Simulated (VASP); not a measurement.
# Sr (P-1) in VASP: single point with PBEsol

Aim: the single point of Sr with PBEsol.

Program: VASP 6.6.1. These are calculated values, not measurements. Logs are shortened: lines on timing, memory, paths and dates and some standing lists are left out, and cuts for length are marked.

**1. The cell of the first run**

The typed cell holds 1 atom: a = 10.850 Å, b = 10.936 Å, c = 4.232 Å, α = 91.57°, β = 89.01°, γ = 120.84°.

**2. Single point, PBEsol (strained)**

Input file INCAR:

```
SYSTEM = Sr
PREC = Accurate
ENCUT = 520
EDIFF = 1E-7
ISMEAR = 0
SIGMA = 0.05
LREAL = .False.
LASPH = .True.
NELM = 60
ALGO = Normal
ISIF = 2
LWAVE = .False.
LCHARG = .False.
GGA = PS
NBANDS = 11
```

Input file KPOINTS:

```
Automatic mesh
0
Gamma
  6 6 8
  0 0 0
```

Input file POSCAR:

```
Sr
1.0
   10.8489660756     -0.1047121136      0.0917467102
   -5.5151663883      9.4428881883     -0.1465480506
    0.0369162844     -0.0467753640      4.2315346313
Sr
1
Direct
    0.0000000000      0.0000000000      0.0000000000
```

Potentials or basis: VASP PAW PBE potentials, release 64 (Sr_sv).

Run with:

```sh
cat potpaw_PBE.64/Sr_sv/POTCAR > POTCAR
mpirun -np 1 vasp_std > vasp.out
```

OUTCAR:

```text
SYSTEM = Sr
   PREC = Accurate
   ENCUT = 520
   EDIFF = 1E-7
   ISMEAR = 0
   LREAL = .False.
   LASPH = .True.
   NELM = 60
   ISIF = 2
   GGA = PS

 ion  position               nearest neighbor table
   1  0.000  0.000  0.000-

  LATTYP: Found a triclinic cell.
 ALAT       =    11.5776345333
 B/A-ratio  =     0.9288817016
 C/A-ratio  =     0.3655283950
 COS(alpha) =     0.0103663082
 COS(beta)  =     0.3493305310
 COS(gamma) =     0.4606513423

  Lattice vectors:

 A1 = ( -10.8120497912,   0.0579367496,   4.1397879211)
 A2 = (  -5.3337996873,  -9.3381760747,   0.0548013404)
 A3 = (   0.0369162844,  -0.0467753640,   4.2315346313)

Analysis of symmetry for initial positions (statically):
=====================================================================
 Subroutine PRICEL returns:
 Original cell was already a primitive cell.

 Routine SETGRP: Setting up the symmetry group for a
 triclinic supercell.

 Subroutine GETGRP returns: Found  2 space group operations
 (whereof  2 operations were pure point group operations)
 out of a pool of  2 trial point group operations.

The static configuration has the point symmetry S_2 .

Analysis of symmetry for dynamics (positions and initial velocities):
=====================================================================
 Subroutine PRICEL returns:
 Original cell was already a primitive cell.

 Routine SETGRP: Setting up the symmetry group for a
 triclinic supercell.

 Subroutine GETGRP returns: Found  2 space group operations
 (whereof  2 operations were pure point group operations)
 out of a pool of  2 trial point group operations.

The dynamic configuration has the point symmetry S_2 .

 Subroutine INISYM returns: Found  2 space group operations
 (whereof  2 operations are pure point group operations),
 and found     1 'primitive' translations

----------------------------------------------------------------------------------------

                                     Primitive cell

  volume of cell :     430.9761

  direct lattice vectors                    reciprocal lattice vectors
    10.848966076 -0.104712114  0.091746710     0.092698990  0.054138049 -0.000210272
    -5.515166388  9.442888188 -0.146548051     0.001018157  0.106512597  0.001168507
     0.036916284 -0.046775364  4.231534631    -0.001974607  0.002514980  0.236365910

  length of vectors
    10.849859308 10.936483619  4.231954168     0.107350246  0.106523873  0.236387537

  position of ions in fractional coordinates (direct lattice)
     0.000000000  0.000000000  0.000000000

  ion indices of the primitive-cell ions
   primitive index   ion index
                 1           1

----------------------------------------------------------------------------------------

 KPOINTS: Automatic mesh

Automatic generation of k-mesh.
 Grid dimensions read from file:
 generate k-points for:    6    6    8

 Generating k-lattice:

  Cartesian coordinates                     Fractional coordinates (reciprocal lattice)
     0.015449832  0.009023008 -0.000035045     0.166666667  0.000000000  0.000000000
     0.000169693  0.017752100  0.000194751    -0.000000000  0.166666667  0.000000000
    -0.000246826  0.000314373  0.029545739     0.000000000 -0.000000000  0.125000000

  Length of vectors
     0.017891708  0.017753979  0.029548442

  Shift w.r.t. Gamma in fractional coordinates (k-lattice)
     0.000000000  0.000000000  0.000000000

 Subroutine IBZKPT returns following result:
 ===========================================

 Found    148 irreducible k-points:

 Following reciprocal coordinates:
            Coordinates               Weight
  0.000000  0.000000  0.000000      1.000000
  0.166667 -0.000000 -0.000000      2.000000
  0.333333  0.000000 -0.000000      2.000000
  0.500000 -0.000000 -0.000000      1.000000
  0.000000  0.166667 -0.000000      2.000000
  0.166667  0.166667 -0.000000      2.000000
[... 16 lines left out ...]
  0.333333  0.000000  0.125000      2.000000
  0.500000 -0.000000  0.125000      2.000000
 [... further k-points ...]
   k-points           NKPTS =    148   k-points in BZ     NKDIM =    148   number of bands    NBANDS=     11
   number of dos      NEDOS =    301   number of ions     NIONS =      1
   total plane-waves  NPLWV = 225792
   dimension x,y,z NGX =    84 NGY =   84 NGZ =   32
   dimension x,y,z NGXF=   168 NGYF=  168 NGZF=   64
   ions per type =               1
   NGX,Y,Z   is equivalent  to a cutoff of  12.87, 12.77, 12.57 a.u.
   NGXF,Y,Z  is equivalent  to a cutoff of  25.74, 25.54, 25.14 a.u.
 SYSTEM =  Sr
   PREC   = accura    normal or accurate (medium, high low for compatibility)
   ISTART =      0    job   : 0-new  1-cont  2-samecut
   ICHARG =      2    charge: 1-file 2-atom 10-const
   ISPIN  =      1    spin polarized calculation?
   LNONCOLLINEAR =      F non collinear calculations
   LSORBIT =      F    spin-orbit coupling
   LASPH  =      T    aspherical Exc in radial PAW
   ENCUT  =  520.0 eV  38.22 Ry    6.18 a.u.  20.17 20.33  7.87*2*pi/ulx,y,z
   NELM   =     60;   NELMIN=  2; NELMDL= -5     # of ELM steps
   EDIFF  = 0.1E-06   stopping-criterion for ELM
   LREAL  =      F    real-space projection
   EDIFFG = 0.1E-05   stopping-criterion for IOM
   NSW    =      0    number of steps for IOM
   IBRION =     -1    ionic relax: 0-MD 1-quasi-New 2-CG
   NFREE  =      0    steps in history (QN), initial steepest desc. (CG)
   ISIF   =      2    stress and relaxation
   ISYM   =      2    0-nonsym 1-usesym 2-fastsym
   POTIM  = 0.5000    time-step for ionic-motion
   TEBEG  =    0.0;   TEEND  =   0.0 temperature during run
   PSTRESS=    0.0 pullay stress
   NELECT =      10.0000    total number of electrons
   NUPDOWN=      -1.0000    fix difference up-down
   EMIN   =  10.00;   EMAX   =-10.00  energy-range for DOS
   EFERMI =   0.00;   METHOD = LEGACY
   ISMEAR =     0;   SIGMA  =   0.05  broadening in eV -4-tet -1-fermi 0-gaus
   EFERMI_NEDOS =   21; number of points for ismear=-14 and -15
   IALGO  =     38    algorithm
   IMIX   =      4    mixing-type and parameters
     AMIX     =   0.40;   BMIX     =  1.00
     AMIX_MAG =   1.60;   BMIX_MAG =  1.00
  volume/ion in A,a.u.               =     430.98      2908.37
  Fermi-wavevector in a.u.,A,eV,Ry     =   0.466936  0.882381  2.966464  0.218029
  Thomas-Fermi vector in A             =   1.457077
   LORBIT       =      0    0 simple, 1 ext, 2 COOP (PROOUT), +10 PAW based schemes
   GGA     = PS    functional components
   LHFCALC =     F    Hartree Fock is set to
   AEXX    =    0.0000 exact exchange contribution
   IVDW    =     0    specifies the selected vdW correction
   LEPSILON=     F    determine dielectric tensor
   LRPA    =     F    only Hartree local field effects (RPA)
 non-spin polarized calculation
 Gauss-broadening in eV      SIGMA  =   0.05
  energy-cutoff  :      520.00
  volume of cell :      430.98
 maximum number of plane-waves:     11651
 NGX is ok and might be reduce to    84

 number of electron      10.0000000 magnetization

 Free energy of the ion-electron system (eV)
  ---------------------------------------------------
  ext. energy  EPLUGINS =         0.00000000
  ---------------------------------------------------
  free energy    TOTEN  =        -0.28087725 eV

  energy without entropy =       -0.28086891  energy(sigma->0) =       -0.28087308

 E-fermi :  -1.3542     XC(G=0):  -2.2305

 val. band max:       -1.4794503633   @ k =   0.3333   0.3333   0.5000
 cond. band min:      -1.2355332026   @ k =   0.5000  -0.0000  -0.0000
 fundamental gap:      0.2439171607
 Fermi energy:        -1.3541883844

 k-point     1 :       0.0000    0.0000    0.0000
  band No.  band energies     occupation
      1     -39.7290      2.00000
      2     -21.7230      2.00000
      3     -21.7230      2.00000
      4     -21.5511      2.00000
      5      -3.7755      2.00000
      6      -1.1136      0.00000
      7      -1.0555      0.00000
      8      -1.0497      0.00000
      9      -0.6814      0.00000
     10      -0.6761      0.00000
     11       0.5224      0.00000

 k-point     2 :       0.1667   -0.0000   -0.0000
  band No.  band energies     occupation
      1     -39.7290      2.00000
      2     -21.7230      2.00000
      3     -21.7230      2.00000
      4     -21.5511      2.00000
      5      -3.7735      2.00000
      6      -1.1502      0.00000
      7      -1.0675      0.00000
      8      -1.0443      0.00000
      9      -0.6797      0.00000
     10      -0.6656      0.00000
     11       0.6124      0.00000

 k-point     3 :       0.3333    0.0000   -0.0000
  band No.  band energies     occupation
      1     -39.7290      2.00000
      2     -21.7230      2.00000
      3     -21.7230      2.00000
      4     -21.5511      2.00000
      5      -3.7694      2.00000
      6      -1.2093      0.00004
      7      -1.0898      0.00000
      8      -1.0420      0.00000
      9      -0.6869      0.00000
     10      -0.6374      0.00000
     11       0.8152      0.00000

 k-point     4 :       0.5000   -0.0000   -0.0000
  band No.  band energies     occupation
      1     -39.7290      2.00000
      2     -21.7230      2.00000
      3     -21.7230      2.00000
      4     -21.5511      2.00000
      5      -3.7673      2.00000
      6      -1.2355      0.00079
      7      -1.0999      0.00000
      8      -1.0423      0.00000
      9      -0.6909      0.00000
     10      -0.6243      0.00000
     11       0.9138      0.00000
[... 239 lines left out ...]
 k-point    22 :       0.1667   -0.0000    0.1250
  band No.  band energies     occupation
      1     -39.7283      2.00000
      2     -21.7216      2.00000
      3     -21.7216      2.00000
      4     -21.5667      2.00000
      5      -3.5823      2.00000
      6      -1.0991      0.00000
      7      -1.0568      0.00000
      8      -0.9556      0.00000
      9      -0.6021      0.00000
     10      -0.5897      0.00000
     11       0.6072      0.00000

 k-point    23 :       0.3333    0.0000    0.1250
  band No.  band energies     occupation
      1     -39.7283      2.00000
      2     -21.7216      2.00000
      3     -21.7216      2.00000
      4     -21.5667      2.00000
      5      -3.5778      2.00000
      6      -1.1680      0.00000
      7      -1.0750      0.00000
      8      -0.9320      0.00000
      9      -0.6086      0.00000
     10      -0.5639      0.00000
     11       0.6044      0.00000

 k-point    24 :       0.5000   -0.0000    0.1250
  band No.  band energies     occupation
      1     -39.7283      2.00000
      2     -21.7216      2.00000
      3     -21.7216      2.00000
      4     -21.5667      2.00000
      5      -3.5755      2.00000
      6      -1.1963      0.00001
      7      -1.0837      0.00000
      8      -0.9257      0.00000
      9      -0.6119      0.00000
     10      -0.5514      0.00000
     11       0.6052      0.00000

 [... further k-points ...]

------------------------ aborting loop because EDIFF is reached ----------------------------------------

  FORCE on cell =-STRESS in cart. coord.  units (eV):
  Direction    XX          YY          ZZ          XY          YZ          ZX
  --------------------------------------------------------------------------------------
  -------------------------------------------------------------------------------------
  Total       -0.0060862     -0.0060663      0.8066008     -0.0002312     -0.0090207      0.0070944
  in kB       -0.0226259     -0.0225518      2.9985825     -0.0008595     -0.0335348      0.0263737
  external PRESSURE =       0.9844683 kB  Pullay stress =       0.0000000 kB

 VOLUME and BASIS-vectors are now :
 -----------------------------------------------------------------------------
  energy-cutoff  :      520.00
  volume of cell :      430.98
      direct lattice vectors                 reciprocal lattice vectors
    10.848966076 -0.104712114  0.091746710     0.092698990  0.054138049 -0.000210272
    -5.515166388  9.442888188 -0.146548051     0.001018157  0.106512597  0.001168507
     0.036916284 -0.046775364  4.231534631    -0.001974607  0.002514980  0.236365910

 POSITION                                       TOTAL-FORCE (eV/Angst)
 -----------------------------------------------------------------------------------
      0.00000      0.00000      0.00000         0.000000      0.000000      0.000000
 -----------------------------------------------------------------------------------
    total drift:                               -0.000000     -0.000000      0.000000

  FREE ENERGIE OF THE ION-ELECTRON SYSTEM (eV)
  ---------------------------------------------------
  free  energy   TOTEN  =        -0.2808772474 eV

  energy  without entropy=       -0.2808689063  energy(sigma->0) =       -0.28087308
```

Run time: 16 min. Hardware: 1 thread of Intel Xeon 8259CL, shared host; peak memory 0.98 GiB.

What came out:

```yaml
Free_energy: -0.2809 eV
Pressure: 0.1 GPa
```

Stress tensor (GPa, compression positive):
```
0.00 0.00 0.00
0.00 0.00 0.00
0.00 0.00 0.30
```

Levels at points of the mesh, in eV from the Fermi level:
| k point | band 2 | band 3 | band 4 | band 5 | band 6 | band 7 | band 8 | band 9 |
| --- | --- | --- | --- | --- | --- | --- | --- | --- |
| (0.00, 0.00, 0.00) | -20.37 | -20.37 | -20.20 | -2.42 | 0.24 | 0.30 | 0.30 | 0.67 |
| (0.50, 0.00, 0.00) | -20.37 | -20.37 | -20.20 | -2.41 | 0.12 | 0.25 | 0.31 | 0.66 |
| (0.00, 0.50, 0.00) | -20.37 | -20.37 | -20.20 | -2.41 | 0.12 | 0.26 | 0.31 | 0.66 |
| (0.50, 0.50, 0.00) | -20.37 | -20.37 | -20.20 | -2.41 | 0.12 | 0.26 | 0.31 | 0.66 |
| (0.00, 0.00, 0.50) | -20.36 | -20.36 | -20.30 | -0.14 | 0.13 | 0.16 | 0.16 | 1.32 |
| (0.50, 0.00, 0.50) | -20.36 | -20.36 | -20.30 | -0.13 | 0.14 | 0.15 | 0.16 | 1.32 |
| (0.00, 0.50, 0.50) | -20.36 | -20.36 | -20.30 | -0.13 | 0.14 | 0.15 | 0.16 | 1.32 |
| (0.50, 0.50, 0.50) | -20.36 | -20.36 | -20.30 | -0.13 | 0.14 | 0.15 | 0.16 | 1.32 |

Caveat: the cell differs from its parent crystal (strained); the PAW data sets were made with another functional, which shifts forces and pressure a little.
